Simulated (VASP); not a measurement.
# SrMg in VASP: notebook

SrMg is run at these levels: LDA; tasks: single point.

Program: VASP 6.6.1. These are calculated values, not measurements. Logs are shortened: lines on timing, memory, paths and dates and some standing lists are left out, and cuts for length are marked.

## (1) The cell of the first run

The structure is cubic, space group Fm-3m (No. 225). Conventional cell: a = 6.999 Å, b = 6.999 Å, c = 6.999 Å, α = 90.00°, β = 90.00°, γ = 90.00°. Within 4.6 Å of Sr (site symmetry m-3m) lie 6 Mg at 3.50 Å. Within 4.6 Å of Mg (site symmetry m-3m) lie 6 Sr at 3.50 Å.

## (2) Single point, LDA

Input file INCAR:

```
SYSTEM = SrMg
  PREC = Accurate
  ENCUT = 520
  EDIFF = 1E-7
  ISMEAR = -1
  SIGMA = 0.15
  LREAL = .False.
  LASPH = .True.
  NELM = 100
  ALGO = Normal
  ISIF = 2
  LWAVE = .False.
  LCHARG = .True.
  GGA = CA
  LELF = .True.
  LVHAR = .True.
  NBANDS = 13
```

Input file KPOINTS:

```
Automatic mesh
0
Gamma
  4 4 4
  0 0 0
```

Input file POSCAR:

```
SrMg
1.0
    0.0000000000      3.4995140000      3.4995140000
    3.4995140000      0.0000000000      3.4995140000
    3.4995140000      3.4995140000      0.0000000000
Sr Mg
1 1
Direct
    0.5000000000      0.5000000000      0.5000000000
    0.0000000000      0.0000000000      0.0000000000
```

Potentials or basis: VASP PAW LDA potentials, release 64 (Sr_sv, Mg).

Command:

```bash
$ cat potpaw_LDA.64/Sr_sv/POTCAR potpaw_LDA.64/Mg/POTCAR > POTCAR
$ mpirun -np 1 vasp_std > vasp.out
```

OUTCAR:

```text
SYSTEM = SrMg
   PREC = Accurate
   ENCUT = 520
   EDIFF = 1E-7
   ISMEAR = -1
   LREAL = .False.
   LASPH = .True.
   NELM = 100
   ISIF = 2
   GGA = CA

 ion  position               nearest neighbor table
   1  0.500  0.500  0.500-   2 3.50   2 3.50   2 3.50   2 3.50   2 3.50   2 3.50
   2  0.000  0.000  0.000-   1 3.50   1 3.50   1 3.50   1 3.50   1 3.50   1 3.50

  LATTYP: Found a face centered cubic cell.
 ALAT       =     6.9990280000

  Lattice vectors:

 A1 = (   0.0000000000,   3.4995140000,   3.4995140000)
 A2 = (   3.4995140000,   0.0000000000,   3.4995140000)
 A3 = (   3.4995140000,   3.4995140000,   0.0000000000)

Analysis of symmetry for initial positions (statically):
=====================================================================
 Subroutine PRICEL returns:
 Original cell was already a primitive cell.

 Routine SETGRP: Setting up the symmetry group for a
 face centered cubic supercell.

 Subroutine GETGRP returns: Found 48 space group operations
 (whereof 48 operations were pure point group operations)
 out of a pool of 48 trial point group operations.

The static configuration has the point symmetry O_h .

Analysis of symmetry for dynamics (positions and initial velocities):
=====================================================================
 Subroutine PRICEL returns:
 Original cell was already a primitive cell.

 Routine SETGRP: Setting up the symmetry group for a
 face centered cubic supercell.

 Subroutine GETGRP returns: Found 48 space group operations
 (whereof 48 operations were pure point group operations)
 out of a pool of 48 trial point group operations.

The dynamic configuration has the point symmetry O_h .

 Subroutine INISYM returns: Found 48 space group operations
 (whereof 48 operations are pure point group operations),
 and found     1 'primitive' translations

----------------------------------------------------------------------------------------

                                     Primitive cell

  volume of cell :      85.7143

  direct lattice vectors                    reciprocal lattice vectors
     0.000000000  3.499514000  3.499514000    -0.142876982  0.142876982  0.142876982
     3.499514000  0.000000000  3.499514000     0.142876982 -0.142876982  0.142876982
     3.499514000  3.499514000  0.000000000     0.142876982  0.142876982 -0.142876982

  length of vectors
     4.949060161  4.949060161  4.949060161     0.247470193  0.247470193  0.247470193

[... 72 lines left out ...]
   TEBEG  =    0.0;   TEEND  =   0.0 temperature during run
   PSTRESS=    0.0 pullay stress
   NELECT =      12.0000    total number of electrons
   NUPDOWN=      -1.0000    fix difference up-down
   EMIN   =  10.00;   EMAX   =-10.00  energy-range for DOS
   EFERMI =   0.00;   METHOD = LEGACY
   ISMEAR =    -1;   SIGMA  =   0.15  broadening in eV -4-tet -1-fermi 0-gaus
   EFERMI_NEDOS =   21; number of points for ismear=-14 and -15
   IALGO  =     38    algorithm
   IMIX   =      4    mixing-type and parameters
     AMIX     =   0.40;   BMIX     =  1.00
     AMIX_MAG =   1.60;   BMIX_MAG =  1.00
  volume/ion in A,a.u.               =      42.86       289.21
  Fermi-wavevector in a.u.,A,eV,Ry     =   0.850062  1.606385  9.831654  0.722606
  Thomas-Fermi vector in A             =   1.965981
   LORBIT       =      0    0 simple, 1 ext, 2 COOP (PROOUT), +10 PAW based schemes
   GGA     = CA    functional components
   LHFCALC =     F    Hartree Fock is set to
   AEXX    =    0.0000 exact exchange contribution
   IVDW    =     0    specifies the selected vdW correction
   LEPSILON=     F    determine dielectric tensor
   LRPA    =     F    only Hartree local field effects (RPA)
 non-spin polarized calculation
  energy-cutoff  :      520.00
  volume of cell :       85.71
 maximum number of plane-waves:      2332
 NGX is ok and might be reduce to    40
   NGX = 19   NGY = 19   NGZ = 19

 number of electron      12.0000000 magnetization

 Free energy of the ion-electron system (eV)
  ---------------------------------------------------
  ext. energy  EPLUGINS =         0.00000000
  ---------------------------------------------------
  free energy    TOTEN  =        -3.27235205 eV

  energy without entropy =       -3.10128255  energy(sigma->0) =       -3.18681730

 E-fermi :   1.0979     XC(G=0):  -7.6018

 val. band max:        0.8511397490   @ k =  -0.2500   0.5000   0.2500
 cond. band min:       1.2130018871   @ k =  -0.2500   0.5000   0.2500
 fundamental gap:      0.3618621381
 Fermi energy:         1.0978750840

 k-point     1 :       0.0000    0.0000    0.0000
  band No.  band energies     occupation
      1     -35.0844      2.00000
      2     -17.1568      2.00000
      3     -17.1568      2.00000
      4     -17.1568      2.00000
      5      -3.3288      2.00000
      6       2.9939      0.00001
      7       2.9939      0.00001
      8       2.9939      0.00001
      9       3.6473      0.00000
     10       3.6473      0.00000
     11       4.8316      0.00000
     12       4.8316      0.00000
     13       4.8316      0.00000
[... 98 lines left out ...]
  band No.  band energies     occupation
      1     -35.0821      2.00000
      2     -17.1869      2.00000
      3     -17.1869      2.00000
      4     -17.1749      2.00000
      5      -0.9551      2.00000
      6       0.8511      1.67640
      7       0.8511      1.67640
      8       1.2130      0.63404
      9       4.0931      0.00000
     10       4.4467      0.00000
     11       4.4467      0.00000
     12       5.2612      0.00000
     13       5.8348      0.00000

------------------------ aborting loop because EDIFF is reached ----------------------------------------

  FORCE on cell =-STRESS in cart. coord.  units (eV):
  Direction    XX          YY          ZZ          XY          YZ          ZX
  --------------------------------------------------------------------------------------
  -------------------------------------------------------------------------------------
  Total       -0.6680995     -0.6680995     -0.6680995      0.0000000      0.0000000      0.0000000
  in kB      -12.4881630    -12.4881630    -12.4881630      0.0000000      0.0000000      0.0000000
  external PRESSURE =     -12.4881630 kB  Pullay stress =       0.0000000 kB

 VOLUME and BASIS-vectors are now :
 -----------------------------------------------------------------------------
  energy-cutoff  :      520.00
  volume of cell :       85.71
      direct lattice vectors                 reciprocal lattice vectors
     0.000000000  3.499514000  3.499514000    -0.142876982  0.142876982  0.142876982
     3.499514000  0.000000000  3.499514000     0.142876982 -0.142876982  0.142876982
     3.499514000  3.499514000  0.000000000     0.142876982  0.142876982 -0.142876982

 POSITION                                       TOTAL-FORCE (eV/Angst)
 -----------------------------------------------------------------------------------
      3.49951      3.49951      3.49951         0.000000     -0.000000      0.000000
      0.00000      0.00000      0.00000        -0.000000      0.000000      0.000000
 -----------------------------------------------------------------------------------
    total drift:                               -0.000000     -0.000000      0.000000

  FREE ENERGIE OF THE ION-ELECTRON SYSTEM (eV)
  ---------------------------------------------------
  free  energy   TOTEN  =        -3.2723520518 eV

  energy  without entropy=       -3.1012825534  energy(sigma->0) =       -3.18681730
```

stdout:

```text
POSCAR found type information on POSCAR SrMg
 POSCAR found :  2 types and       2 ions
 scaLAPACK will be used
 LDA part: xc-table for (Slater(with rela. corr.)+CA(PZ))
 , standard interpolation
 POSCAR, INCAR and KPOINTS ok, starting setup
 FFT: planning ... GRIDC
 FFT: planning ... GRID_SOFT
 FFT: planning ... GRID
 WAVECAR not read
 entering main loop
```

Run time: 7.4 s. Hardware: 1 thread of AMD EPYC 9R45 (Zen 5), shared host; peak memory 0.15 GiB.

What came out:

* Free energy: -3.2724 eV
* Pressure: -1.2 GPa
* Band gap on the k mesh: zero (band 6 reaches 2.99 eV, above the bottom of band 7 at 0.85 eV)

Caveat: the k points lie up to 0.39 Å⁻¹ apart.

## (3) Single point, LDA

Input file INCAR:

```
PREC = Accurate
ENCUT = 520
EDIFF = 1E-7
ISMEAR = -1
SIGMA = 0.15
LREAL = F
LASPH = T
NELM = 60
ALGO = Normal
ISIF = 2
LWAVE = F
LCHARG = F
GGA = CA
NBANDS = 13
```

Input file KPOINTS:

```
regular mesh
0
Gamma
  4 4 4
```

POSCAR: that of step 2 with these lines changed.

```diff
@@ -8,3 +8,3 @@
 Direct
-    0.5000000000      0.5000000000      0.5000000000
+    0.5100000000      0.5000000000      0.5000000000
     0.0000000000      0.0000000000      0.0000000000
```

Potentials or basis: VASP PAW LDA potentials, release 64 (Sr_sv, Mg).

Command:

```bash
$ cat potpaw_LDA.64/Sr_sv/POTCAR potpaw_LDA.64/Mg/POTCAR > POTCAR
$ mpirun -np 1 vasp_std > vasp.out
```

OUTCAR:

```text
PREC = Accurate
   ENCUT = 520
   EDIFF = 1E-7
   ISMEAR = -1
   LREAL = F
   LASPH = T
   NELM = 60
   ISIF = 2
   GGA = CA

 ion  position               nearest neighbor table
   1  0.510  0.500  0.500-   2 3.46   2 3.46   2 3.50   2 3.50   2 3.53   2 3.53
   2  0.000  0.000  0.000-   1 3.46   1 3.46   1 3.50   1 3.50   1 3.53   1 3.53

  LATTYP: Found a face centered cubic cell.
 ALAT       =     6.9990280000

  Lattice vectors:

 A1 = (   0.0000000000,   3.4995140000,   3.4995140000)
 A2 = (   3.4995140000,   0.0000000000,   3.4995140000)
 A3 = (   3.4995140000,   3.4995140000,   0.0000000000)

Analysis of symmetry for initial positions (statically):
=====================================================================
 Subroutine PRICEL returns:
 Original cell was already a primitive cell.

 Routine SETGRP: Setting up the symmetry group for a
 face centered cubic supercell.

 Subroutine GETGRP returns: Found  4 space group operations
 (whereof  4 operations were pure point group operations)
 out of a pool of 48 trial point group operations.

The static configuration has the point symmetry C_2v.
[... 165 lines left out ...]
      3     -17.1571      2.00000
      4     -17.1569      2.00000
      5      -3.3287      2.00000
      6       2.9910      0.00001
      7       2.9922      0.00001
      8       2.9934      0.00001
      9       3.6424      0.00000
     10       3.6460      0.00000
     11       4.8351      0.00000
     12       4.8375      0.00000
     13       4.8381      0.00000
[... 258 lines left out ...]
  band No.  band energies     occupation
      1     -35.0823      2.00000
      2     -17.1873      2.00000
      3     -17.1872      2.00000
      4     -17.1750      2.00000
      5      -0.9552      2.00000
      6       0.8511      1.67648
      7       0.8516      1.67549
      8       1.2133      0.63309
      9       4.0908      0.00000
     10       4.4454      0.00000
     11       4.4483      0.00000
     12       5.2602      0.00000
     13       5.8345      0.00000

------------------------ aborting loop because EDIFF is reached ----------------------------------------

  FORCE on cell =-STRESS in cart. coord.  units (eV):
  Direction    XX          YY          ZZ          XY          YZ          ZX
  --------------------------------------------------------------------------------------
  -------------------------------------------------------------------------------------
  Total       -0.6704394     -0.6609716     -0.6609716      0.0000000     -0.0044095      0.0000000
  in kB      -12.5319005    -12.3549264    -12.3549264      0.0000000     -0.0824234      0.0000000
  external PRESSURE =     -12.4139178 kB  Pullay stress =       0.0000000 kB

 VOLUME and BASIS-vectors are now :
 -----------------------------------------------------------------------------
  energy-cutoff  :      520.00
  volume of cell :       85.71
      direct lattice vectors                 reciprocal lattice vectors
     0.000000000  3.499514000  3.499514000    -0.142876982  0.142876982  0.142876982
     3.499514000  0.000000000  3.499514000     0.142876982 -0.142876982  0.142876982
     3.499514000  3.499514000  0.000000000     0.142876982  0.142876982 -0.142876982

 POSITION                                       TOTAL-FORCE (eV/Angst)
 -----------------------------------------------------------------------------------
      3.49951      3.53451      3.53451        -0.000000     -0.060019     -0.060019
      0.00000      0.00000      0.00000         0.000000      0.060019      0.060019
 -----------------------------------------------------------------------------------
    total drift:                               -0.000000      0.000023      0.000023

  FREE ENERGIE OF THE ION-ELECTRON SYSTEM (eV)
  ---------------------------------------------------
  free  energy   TOTEN  =        -3.2702524056 eV

  energy  without entropy=       -3.0991567952  energy(sigma->0) =       -3.18470460
```

Wall time 12 s (1 thread of AMD EPYC 9R45 (Zen 5), shared host); peak memory 0.16 GiB.

What came out:

```
Free energy            : -3.2703 eV
Pressure               : -1.2 GPa
Largest force          : 0.085 eV/Å
Band gap on the k mesh : zero (band 6 reaches 2.99 eV, above the bottom of band 7 at 0.85 eV)
```

Forces in eV/Å, atoms in the order of the input:
```
Sr   0.000 -0.060 -0.060
Mg   0.000  0.060  0.060
```

Caveat: the k points lie up to 0.39 Å⁻¹ apart.

## (4) Single point, LDA

Input file INCAR:

```
SYSTEM = SrMg
  ALGO = Normal
  EDIFF = 1E-6
  ENCUT = 520
  GGA = CA
  ISIF = 2
  ISMEAR = -1
  LASPH = .True.
  LCHARG = .False.
  LREAL = .False.
  LWAVE = .False.
  NBANDS = 13
  NELM = 60
  PREC = Accurate
  SIGMA = 0.15
```

Input file KPOINTS:

```
k-points
0
Gamma
  4 4 4
  0 0 0
```

POSCAR: that of step 3 with these lines changed.

```diff
@@ -8,3 +8,3 @@
 Direct
-    0.5100000000      0.5000000000      0.5000000000
+    0.5200000000      0.5000000000      0.5000000000
     0.0000000000      0.0000000000      0.0000000000
```

Command:

```bash
$ cat potpaw_LDA.64/Sr_sv/POTCAR potpaw_LDA.64/Mg/POTCAR > POTCAR
$ mpirun -np 1 vasp_std > vasp.out
```

Wall time 12 s (1 thread of AMD EPYC 9R45 (Zen 5), shared host); peak memory 0.16 GiB.

It converged, with:

- Free energy: -3.2640 eV
- Pressure: -1.2 GPa
- Largest force: 0.170 eV/Å
- Band gap on the k mesh: zero (band 6 reaches 2.98 eV, above the bottom of band 7 at 0.85 eV)

Forces in eV/Å, atoms in the order of the input:
```
Sr   0.000 -0.120 -0.120
Mg   0.000  0.120  0.120
```

Levels at points of the mesh, in eV from the Fermi level:
| k point | band 4 | band 5 | band 6 | band 7 | band 8 | band 9 |
| --- | --- | --- | --- | --- | --- | --- |
| (0.00, 0.00, 0.00) | -18.25 | -4.43 | 1.88 | 1.89 | 1.89 | 2.53 |
| (0.50, 0.00, 0.00) | -18.26 | -2.27 | -1.77 | 0.93 | 0.93 | 3.65 |
| (0.00, 0.50, 0.00) | -18.26 | -2.27 | -1.77 | 0.93 | 0.94 | 3.64 |
| (0.50, 0.50, 0.00) | -18.27 | -2.41 | -0.57 | 0.51 | 1.80 | 1.81 |
| (0.00, 0.50, 0.50) | -18.27 | -2.41 | -0.57 | 0.51 | 1.80 | 1.82 |

Caveat: the k points lie up to 0.39 Å⁻¹ apart.
